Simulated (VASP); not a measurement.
# Li (Im-3m) in VASP: single point with LDA

Aim: the single point of Li with LDA.

Everything below comes from runs of VASP 6.6.1. Logs are shortened: lines on timing, memory, paths and dates and some standing lists are left out, and cuts for length are marked.

**1. The cell of the first run**

The structure is cubic, space group Im-3m (No. 229). Conventional cell: a = 3.362 Å, b = 3.362 Å, c = 3.362 Å, α = 90.00°, β = 90.00°, γ = 90.00°. Li (site symmetry m-3m) has 14 Li at 2.91 to 3.36 Å within 3.8 Å.

**2. Single point, LDA**

File INCAR:

```
SYSTEM = Li
  PREC = Accurate
  ENCUT = 750
  EDIFF = 1E-6
  ISMEAR = 1
  SIGMA = 0.1
  LREAL = Auto
  LASPH = .TRUE.
  NELM = 120
  ALGO = Normal
  ISIF = 2
  LWAVE = .FALSE.
  LCHARG = .TRUE.
  GGA = CA
  LELF = .TRUE.
  LVHAR = .TRUE.
  NBANDS = 114
  GGA_COMPAT = .FALSE.
```

File KPOINTS:

```
regular mesh
0
G
  1 1 1
  0 0 0
```

File POSCAR:

```
Li
1.0
   10.0866518594      0.0000000000      0.0000000000
    0.0000000000     10.0866518594      0.0000000000
    0.0000000000      0.0000000000     10.0866518594
Li
54
Direct
    0.0000000000      0.0000000000      0.0000000000
    0.0000000000      0.0000000000      0.3333333333
    0.0000000000      0.0000000000      0.6666666667
    0.0000000000      0.3333333333      0.0000000000
    0.0000000000      0.3333333333      0.3333333333
    0.0000000000      0.3333333333      0.6666666667
    0.0000000000      0.6666666667      0.0000000000
    0.0000000000      0.6666666667      0.3333333333
    0.0000000000      0.6666666667      0.6666666667
    0.3333333333      0.0000000000      0.0000000000
    0.3333333333      0.0000000000      0.3333333333
    0.3333333333      0.0000000000      0.6666666667
    0.3333333333      0.3333333333      0.0000000000
    0.3333333333      0.3333333333      0.3333333333
    0.3333333333      0.3333333333      0.6666666667
    0.3333333333      0.6666666667      0.0000000000
    0.3333333333      0.6666666667      0.3333333333
    0.3333333333      0.6666666667      0.6666666667
    0.6666666667      0.0000000000      0.0000000000
    0.6666666667      0.0000000000      0.3333333333
    0.6666666667      0.0000000000      0.6666666667
    0.6666666667      0.3333333333      0.0000000000
    0.6666666667      0.3333333333      0.3333333333
    0.6666666667      0.3333333333      0.6666666667
    0.6666666667      0.6666666667      0.0000000000
    0.6666666667      0.6666666667      0.3333333333
    0.6666666667      0.6666666667      0.6666666667
    0.1666666667      0.1666666667      0.1666666667
    0.1666666667      0.1666666667      0.5000000000
    0.1666666667      0.1666666667      0.8333333333
    0.1666666667      0.5000000000      0.1666666667
    0.1666666667      0.5000000000      0.5000000000
    0.1666666667      0.5000000000      0.8333333333
    0.1666666667      0.8333333333      0.1666666667
    0.1666666667      0.8333333333      0.5000000000
    0.1666666667      0.8333333333      0.8333333333
    0.5000000000      0.1666666667      0.1666666667
    0.5000000000      0.1666666667      0.5000000000
    0.5000000000      0.1666666667      0.8333333333
    0.5000000000      0.5000000000      0.1666666667
    0.5000000000      0.5000000000      0.5000000000
    0.5000000000      0.5000000000      0.8333333333
    0.5000000000      0.8333333333      0.1666666667
    0.5000000000      0.8333333333      0.5000000000
    0.5000000000      0.8333333333      0.8333333333
    0.8333333333      0.1666666667      0.1666666667
    0.8333333333      0.1666666667      0.5000000000
    0.8333333333      0.1666666667      0.8333333333
    0.8333333333      0.5000000000      0.1666666667
    0.8333333333      0.5000000000      0.5000000000
    0.8333333333      0.5000000000      0.8333333333
    0.8333333333      0.8333333333      0.1666666667
    0.8333333333      0.8333333333      0.5000000000
    0.8333333333      0.8333333333      0.8333333333
```

Potentials or basis: VASP PAW LDA potentials, release 64 (Li_sv).

Command:

```sh
$ cat potpaw_LDA.64/Li_sv/POTCAR > POTCAR
$ mpirun -np 1 vasp_gam > vasp.out
```

OUTCAR:

```text
SYSTEM = Li
   PREC = Accurate
   ENCUT = 750
   EDIFF = 1E-6
   ISMEAR = 1
   LREAL = Auto
   LASPH = .TRUE.
   NELM = 120
   ISIF = 2
   GGA = CA

 ion  position               nearest neighbor table
   1  0.000  0.000  0.000-
   2  0.000  0.000  0.333-
   3  0.000  0.000  0.667-
   4  0.000  0.333  0.000-
   5  0.000  0.333  0.333-
   6  0.000  0.333  0.667-
[... 46 lines left out ...]
  53  0.833  0.833  0.500-
  54  0.833  0.833  0.833-

  LATTYP: Found a simple cubic cell.
 ALAT       =    10.0866518594

  Lattice vectors:

 A1 = (  10.0866518594,   0.0000000000,   0.0000000000)
 A2 = (   0.0000000000,  10.0866518594,   0.0000000000)
 A3 = (   0.0000000000,   0.0000000000,  10.0866518594)

Analysis of symmetry for initial positions (statically):
=====================================================================
 Subroutine PRICEL returns following result:

  LATTYP: Found a body centered cubic cell.
 ALAT       =     3.3622172865

  Lattice vectors:

 A1 = (   1.6811086436,   1.6811086436,  -1.6811086426)
 A2 = (  -1.6811086436,   1.6811086426,   1.6811086426)
 A3 = (   1.6811086436,  -1.6811086426,   1.6811086436)

  54 primitive cells build up your supercell.

 Routine SETGRP: Setting up the symmetry group for a
 simple cubic supercell.

 Subroutine GETGRP returns: Found 48 space group operations
 (whereof 48 operations were pure point group operations)
 out of a pool of 48 trial point group operations.

The static configuration has the point symmetry O_h .

Analysis of symmetry for dynamics (positions and initial velocities):
=====================================================================
 Subroutine PRICEL returns following result:

  LATTYP: Found a body centered cubic cell.
 ALAT       =     3.3622172865

  Lattice vectors:

 A1 = (   1.6811086436,   1.6811086436,  -1.6811086426)
 A2 = (  -1.6811086436,   1.6811086426,   1.6811086426)
 A3 = (   1.6811086436,  -1.6811086426,   1.6811086436)

  54 primitive cells build up your supercell.

 Routine SETGRP: Setting up the symmetry group for a
 simple cubic supercell.

 Subroutine GETGRP returns: Found 48 space group operations
 (whereof 48 operations were pure point group operations)
 out of a pool of 48 trial point group operations.

[... 74 lines left out ...]
   EDIFF  = 0.1E-05   stopping-criterion for ELM
   LREAL  =      T    real-space projection
   EDIFFG = 0.1E-04   stopping-criterion for IOM
   NSW    =      0    number of steps for IOM
   IBRION =     -1    ionic relax: 0-MD 1-quasi-New 2-CG
   NFREE  =      0    steps in history (QN), initial steepest desc. (CG)
   ISIF   =      2    stress and relaxation
   ISYM   =      2    0-nonsym 1-usesym 2-fastsym
   POTIM  = 0.5000    time-step for ionic-motion
   TEBEG  =    0.0;   TEEND  =   0.0 temperature during run
   PSTRESS=    0.0 pullay stress
   NELECT =     162.0000    total number of electrons
   NUPDOWN=      -1.0000    fix difference up-down
   EMIN   =  10.00;   EMAX   =-10.00  energy-range for DOS
   EFERMI =   0.00;   METHOD = LEGACY
   ISMEAR =     1;   SIGMA  =   0.10  broadening in eV -4-tet -1-fermi 0-gaus
   EFERMI_NEDOS =   21; number of points for ismear=-14 and -15
   IALGO  =     38    algorithm
   IMIX   =      4    mixing-type and parameters
     AMIX     =   0.40;   BMIX     =  1.00
     AMIX_MAG =   1.60;   BMIX_MAG =  1.00
  volume/ion in A,a.u.               =      19.00       128.25
  Fermi-wavevector in a.u.,A,eV,Ry     =   0.884775  1.671982 10.651003  0.782827
  Thomas-Fermi vector in A             =   2.005720
   LORBIT       =      0    0 simple, 1 ext, 2 COOP (PROOUT), +10 PAW based schemes
   GGA     = CA    functional components
   LHFCALC =     F    Hartree Fock is set to
   AEXX    =    0.0000 exact exchange contribution
   IVDW    =     0    specifies the selected vdW correction
   LEPSILON=     F    determine dielectric tensor
   LRPA    =     F    only Hartree local field effects (RPA)
 non-spin polarized calculation
 Methfessel and Paxton  Order N= 1 SIGMA  =   0.10
  energy-cutoff  :      750.00
  volume of cell :     1026.22
 maximum number of plane-waves:     23969
 NGX is ok and might be reduce to    90

 number of electron     161.9999644 magnetization

 Free energy of the ion-electron system (eV)
  ---------------------------------------------------
  ext. energy  EPLUGINS =         0.00000000
  ---------------------------------------------------
  free energy    TOTEN  =      -114.63847267 eV

  energy without entropy =     -114.68485591  energy(sigma->0) =     -114.65393375

 E-fermi :   0.4750     XC(G=0):  -7.3084

 val. band max:        0.3908333417   @ k =   0.0000   0.0000   0.0000
 cond. band min:       1.6135395400   @ k =   0.0000   0.0000   0.0000
 fundamental gap:      1.2227061983
 Fermi energy:         0.4750215566

 k-point     1 :       0.0000    0.0000    0.0000
  band No.  band energies     occupation
      1     -44.7274      2.00000
      2     -44.7140      2.00000
      3     -44.7140      2.00000
      4     -44.7140      2.00000
      5     -44.7140      2.00000
      6     -44.7140      2.00000
[... 85 lines left out ...]
     92       1.7207     -0.00000
     93       1.7207     -0.00000
 [bands above 93 left out]

------------------------ aborting loop because EDIFF is reached ----------------------------------------

  FORCE on cell =-STRESS in cart. coord.  units (eV):
  Direction    XX          YY          ZZ          XY          YZ          ZX
  --------------------------------------------------------------------------------------
  -------------------------------------------------------------------------------------
  Total       -4.1726264     -4.1726264     -4.1726264      0.0000000      0.0000000     -0.0000000
  in kB       -6.5144685     -6.5144685     -6.5144685      0.0000000      0.0000000     -0.0000000
  external PRESSURE =      -6.5144685 kB  Pullay stress =       0.0000000 kB

 VOLUME and BASIS-vectors are now :
 -----------------------------------------------------------------------------
  energy-cutoff  :      750.00
  volume of cell :     1026.22
      direct lattice vectors                 reciprocal lattice vectors
    10.086651859  0.000000000  0.000000000     0.099140925  0.000000000  0.000000000
     0.000000000 10.086651859  0.000000000     0.000000000  0.099140925  0.000000000
     0.000000000  0.000000000 10.086651859     0.000000000  0.000000000  0.099140925

 POSITION                                       TOTAL-FORCE (eV/Angst)
 -----------------------------------------------------------------------------------
      0.00000      0.00000      0.00000        -0.000000      0.000000      0.000000
      0.00000      0.00000      3.36222        -0.000000      0.000000     -0.000000
      0.00000      0.00000      6.72443        -0.000000      0.000000      0.000000
      0.00000      3.36222      0.00000        -0.000000     -0.000000      0.000000
      0.00000      3.36222      3.36222        -0.000000     -0.000000     -0.000000
      0.00000      3.36222      6.72443        -0.000000     -0.000000      0.000000
[... 46 lines left out ...]
      8.40554      8.40554      5.04333        -0.000000     -0.000000      0.000000
      8.40554      8.40554      8.40554        -0.000000      0.000000     -0.000000
 -----------------------------------------------------------------------------------
    total drift:                                0.000000      0.000000      0.000000

  FREE ENERGIE OF THE ION-ELECTRON SYSTEM (eV)
  ---------------------------------------------------
  free  energy   TOTEN  =      -114.6384726651 eV

  energy  without entropy=     -114.6848559079  energy(sigma->0) =     -114.65393375
```

Wall time 5.5 min (1 thread of Intel Xeon 8481C, shared host); peak memory 0.77 GiB.

What came out:

```
Free energy            : -114.6385 eV
Pressure               : -0.7 GPa
Band gap on the k mesh : 1.22 eV
```

Caveat: the k points lie up to 0.62 Å⁻¹ apart; an odd mesh through Γ misses points on the zone boundary, where band edges can lie.
